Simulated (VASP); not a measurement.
# ZnHOF (Pnma) in VASP: settings compared, part 2 of 2

VASP 6.6.1.

## (3) Electric field gradients, r2SCAN

POSCAR reads:

```
ZnHOF
1.0
   10.2280000000      0.0000000000      0.0000000000
    0.0000000000      3.1125000000      0.0000000000
    0.0000000000      0.0000000000      4.7165000000
Zn H O F
4 4 4 4
Direct
    0.1282436439      0.7500000000      0.5248567626
    0.3717563561      0.2500000000      0.0248567626
    0.6282436439      0.7500000000      0.9751432374
    0.8717563561      0.2500000000      0.4751432374
    0.9140842204      0.7500000000      0.9036416829
    0.5859157796      0.2500000000      0.4036416829
    0.4140842204      0.7500000000      0.5963583171
    0.0859157796      0.2500000000      0.0963583171
    0.4418175361      0.7500000000      0.7952387250
    0.0581824639      0.2500000000      0.2952387250
    0.9418175361      0.7500000000      0.7047612750
    0.5581824639      0.2500000000      0.2047612750
    0.1935595934      0.2500000000      0.8019524629
    0.3064404066      0.7500000000      0.3019524629
    0.6935595934      0.2500000000      0.6980475371
    0.8064404066      0.7500000000      0.1980475371
```

INCAR.step1 reads:

```
ALGO = Normal
EDIFF = 1E-4
ENCUT = 520
GGA = PE
ISMEAR = -1
LASPH = T
LCHARG = F
LREAL = Auto
LWAVE = T
NBANDS = 66
NELM = 60
PREC = Accurate
SIGMA = 0.02
```

INCAR.step2 reads:

```
ALGO = Normal
EDIFF = 1E-8
ENCUT = 520
ISIF = 2
ISMEAR = -1
ISTART = 1
LASPH = T
LCHARG = F
LEFG = T
LMIXTAU = T
LREAL = Auto
LWAVE = F
METAGGA = R2SCAN
NBANDS = 66
NELM = 60
PREC = Accurate
SIGMA = 0.02
```

KPOINTS reads:

```
k-points
0
Gamma
  2 7 5
```

Potentials or basis: VASP PAW PBE potentials, release 64 (Zn, H, O, F).

Launch:

```bash
$ cat potpaw_PBE.64/Zn/POTCAR potpaw_PBE.64/H/POTCAR potpaw_PBE.64/O/POTCAR potpaw_PBE.64/F/POTCAR > POTCAR
$ cp INCAR.step1 INCAR
$ mpirun -np 1 vasp_std > vasp.out
$ cp INCAR.step2 INCAR
$ mpirun -np 1 vasp_std > vasp.out
```

OUTCAR:

```text
EDIFF = 1E-8
   ENCUT = 520
   ISIF = 2
   ISMEAR = -1
   ISTART = 1
   LASPH = T
   LREAL = Auto
   METAGGA = R2SCAN
   NELM = 60
   PREC = Accurate

 ion  position               nearest neighbor table
   1  0.128  0.750  0.525-  10 2.03  10 2.03  11 2.09  14 2.10  13 2.14  13 2.14
   2  0.372  0.250  0.025-   9 2.03   9 2.03  12 2.09  13 2.10  14 2.14  14 2.14
   3  0.628  0.750  0.975-  12 2.03  12 2.03   9 2.09  16 2.10  15 2.14  15 2.14
   4  0.872  0.250  0.475-  11 2.03  11 2.03  10 2.09  15 2.10  16 2.14  16 2.14
   5  0.914  0.750  0.904-  11 0.98
   6  0.586  0.250  0.404-  12 0.98
   7  0.414  0.750  0.596-   9 0.98
   8  0.086  0.250  0.096-  10 0.98
   9  0.442  0.750  0.795-   7 0.98   2 2.03   2 2.03   3 2.09
  10  0.058  0.250  0.295-   8 0.98   1 2.03   1 2.03   4 2.09
  11  0.942  0.750  0.705-   5 0.98   4 2.03   4 2.03   1 2.09
  12  0.558  0.250  0.205-   6 0.98   3 2.03   3 2.03   2 2.09
  13  0.194  0.250  0.802-   2 2.10   1 2.14   1 2.14
  14  0.306  0.750  0.302-   1 2.10   2 2.14   2 2.14
  15  0.694  0.250  0.698-   4 2.10   3 2.14   3 2.14
  16  0.806  0.750  0.198-   3 2.10   4 2.14   4 2.14

  LATTYP: Found a simple orthorhombic cell.
 ALAT       =     3.1125000000
 B/A-ratio  =     1.5153413655
 C/A-ratio  =     3.2861044177

[... 1867 lines left out ...]
  free  energy   TOTEN  =      -114.2547693081 eV

  energy  without entropy=     -114.2547693081  energy(sigma->0) =     -114.25476931

 Electric field gradients (V/A^2)
---------------------------------------------------------------------
 ion       V_xx      V_yy      V_zz      V_xy      V_xz      V_yz
---------------------------------------------------------------------
   1      12.625   -25.420    12.794    -0.000     0.703     0.000
   2      12.625   -25.420    12.794    -0.000    -0.703     0.000
   3      12.625   -25.420    12.794     0.000    -0.703     0.000
   4      12.625   -25.420    12.794     0.000     0.703     0.000
   5     -14.257   -18.139    32.396    -0.000   -14.225     0.000
   6     -14.257   -18.139    32.396     0.000    14.225    -0.000
[... 8 lines left out ...]
  15      -9.649     9.442     0.206    -0.000   -39.031     0.000
  16      -9.649     9.442     0.206    -0.000    39.031     0.000
---------------------------------------------------------------------

 Electric field gradients after diagonalization (V/A^2)
 (convention: |V_zz| > |V_xx| > |V_yy|)
----------------------------------------------------------------------
 ion       V_xx      V_yy      V_zz     asymmetry (V_yy - V_xx)/ V_zz
----------------------------------------------------------------------
   1      13.418    12.002   -25.420       0.056
   2      13.418    12.002   -25.420       0.056
   3      13.418    12.002   -25.420       0.056
   4      13.418    12.002   -25.420       0.056
   5     -18.252   -18.139    36.391       0.003
   6     -18.252   -18.139    36.391       0.003
[... 8 lines left out ...]
  15      34.619     9.442   -44.062       0.571
  16      34.619     9.442   -44.062       0.571
----------------------------------------------------------------------

           NMR quadrupolar parameters

 Cq : quadrupolar parameter    Cq=e*Q*V_zz/h
 eta: asymmetry parameters     (V_yy - V_xx)/ V_zz
 Q  : nuclear electric quadrupole moment in mb (millibarn)
----------------------------------------------------------------------
 ion       Cq(MHz)       eta       Q (mb)
----------------------------------------------------------------------
   1      -0.061       0.056       1.000
   2      -0.061       0.056       1.000
   3      -0.061       0.056       1.000
   4      -0.061       0.056       1.000
   5       0.088       0.003       1.000
   6       0.088       0.003       1.000
[... 8 lines left out ...]
  15      -0.107       0.571       1.000
  16      -0.107       0.571       1.000
----------------------------------------------------------------------
```

OSZICAR.step1:

```text
N       E                     dE             d eps       ncg     rms          rms(c)
DAV:   1     0.135893838971E+04    0.13589E+04   -0.49366E+04  3168   0.208E+03
DAV:   2     0.154618611201E+03   -0.12043E+04   -0.11297E+04  3328   0.561E+02
DAV:   3    -0.671279132347E+02   -0.22175E+03   -0.21759E+03  3360   0.228E+02
DAV:   4    -0.793432194885E+02   -0.12215E+02   -0.12121E+02  3760   0.585E+01
DAV:   5    -0.794911178495E+02   -0.14790E+00   -0.14770E+00  3656   0.680E+00    0.221E+01
DAV:   6    -0.700928181653E+02    0.93983E+01   -0.23803E+01  4736   0.547E+01    0.121E+01
DAV:   7    -0.707174817566E+02   -0.62466E+00   -0.88106E+00  3592   0.139E+01    0.812E+00
DAV:   8    -0.709045233381E+02   -0.18704E+00   -0.26171E+00  4956   0.208E+01    0.359E+00
DAV:   9    -0.705951646805E+02    0.30936E+00   -0.98820E-01  5464   0.171E+01    0.406E-01
DAV:  10    -0.706165690867E+02   -0.21404E-01   -0.24544E-01  3436   0.253E+00    0.428E-01
DAV:  11    -0.706143808143E+02    0.21883E-02   -0.10903E-02  4544   0.153E+00    0.158E-01
DAV:  12    -0.706148886795E+02   -0.50787E-03   -0.44326E-03  3418   0.345E-01    0.531E-02
DAV:  13    -0.706148797273E+02    0.89522E-05   -0.10091E-04  2368   0.233E-01
   1 F= -.70614880E+02 E0= -.70614880E+02  d E =-.821878E-12
```

It took 14 min on 1 thread of Intel Xeon Platinum 8488C (Sapphire Rapids), shared host; peak memory 0.36 GiB.

Results:

```yaml
Free_energy: -114.2548 eV
Pressure: -0.7 GPa
Largest_force: 0.308 eV/Å
Band_gap_on_the_k_mesh: 3.27 eV
Largest_electric_field_gradient_by_atom: Zn -25.4; H +36.4; O +97.7; F -44.1 V/Å²
```

Forces on the atoms (eV/Å):
```
Zn  -0.003  0.000  0.039
Zn   0.003  0.000  0.039
Zn  -0.003  0.000 -0.039
Zn   0.003  0.000 -0.039
H    0.096  0.000 -0.293
H   -0.096  0.000 -0.293
H    0.096  0.000  0.293
H   -0.096  0.000  0.293
O   -0.060  0.000 -0.150
O    0.060  0.000 -0.150
O   -0.060  0.000  0.150
O    0.060  0.000  0.150
F    0.079  0.000 -0.106
F   -0.079  0.000 -0.106
F    0.079  0.000  0.106
F   -0.079  0.000  0.106
```

Levels at points of the mesh, in eV from the valence-band top:
```tsv
k point	band 50	band 51	band 52	band 53	band 54	band 55
(0.00, 0.00, 0.00)	-0.35	-0.07	0.00	3.27	5.61	6.04
(0.50, 0.00, 0.00)	-0.45	-0.03	-0.03	4.10	4.10	7.48
```

Electric field gradients, principal values (V/Å²):
```csv
atom,least,middle,greatest (by size)
1 Zn,12.002,13.418,-25.420
2 Zn,12.002,13.418,-25.420
3 Zn,12.002,13.418,-25.420
4 Zn,12.002,13.418,-25.420
5 H,-18.139,-18.252,36.391
6 H,-18.139,-18.252,36.391
7 H,-18.139,-18.252,36.391
8 H,-18.139,-18.252,36.391
9 O,-46.839,-50.873,97.712
10 O,-46.839,-50.873,97.712
11 O,-46.839,-50.873,97.712
12 O,-46.839,-50.873,97.712
13 F,9.442,34.619,-44.062
14 F,9.442,34.619,-44.062
15 F,9.442,34.619,-44.062
16 F,9.442,34.619,-44.062
```

Caveat: without QUAD_EFG the Cq values of the log hold for a quadrupole moment of 1 mb, not for the nuclei; the PAW data sets were made with another functional, which shifts forces and pressure a little.
